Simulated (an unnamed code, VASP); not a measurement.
# Two plane-wave programs on Sn3GeTe4

```
Sn Ge Te
1.0
     6.32024    0.00000    0.00000
     0.00000    6.32024    0.00000
     0.00000    0.00000    6.32024
Sn Ge Te
3 1 4
Direct
  0.50000 0.00000 0.50000
  0.00000 0.50000 0.50000
  0.50000 0.50000 0.00000
  0.00000 0.00000 0.00000
  0.50000 0.50000 0.50000
  0.00000 0.50000 0.00000
  0.50000 0.00000 0.00000
  0.00000 0.00000 0.50000
```

Alike in both runs: functional PBE; k mesh 6 × 6 × 6; occupations gaussian, width 0.01 eV; no spin polarisation.

The unnamed code relaxed the structure, and its values are those at the end. VASP's run is a single point on that final structure, the one shown.

|  | VASP | unnamed code |
| --- | --- | --- |
| version | VASP 6.6.1 | unnamed code |
| potentials or method | VASP PAW PBE potentials, release 64 (Sn_d, Ge_d, Te), cutoff 520 eV | scalar-relativistic, plane waves, PAW |
| valence electrons in the cell | 80 | 120 |

|  | VASP | unnamed code | unnamed code less VASP |
| --- | --- | --- | --- |
| gap on the k mesh at the Fermi level (eV) | 0.19 | 0.19 | 0.000 |
| least direct gap on the mesh (eV) | 0.19 | 0.19 | 0.000 |
| pressure (GPa) | 0.0 | 0.0 | +0.04 |

With one functional, cell and mesh, what is left measures potentials, basis and numerics. VASP's potentials hold 80 valence electrons a cell and the unnamed code's 120, so a difference there can come from the potentials and not from the codes.

Spin-orbit coupling is off throughout.

How long it took:

- unnamed code: 231 s of wall time on 1 thread of an Intel Xeon at 2.5 GHz (Skylake/Cascade Lake), started by `dft run input.yaml --threads 1 --pin off --max-ram 2560MiB --backend cpu --events-out ev --progress --plain --runs-dir out`.

Each run was timed once on a host shared with other jobs, which can slow it. The unnamed code's time covers its whole relaxation, of 5 steps. The unnamed code was a development build. These times show the scale of the cost.
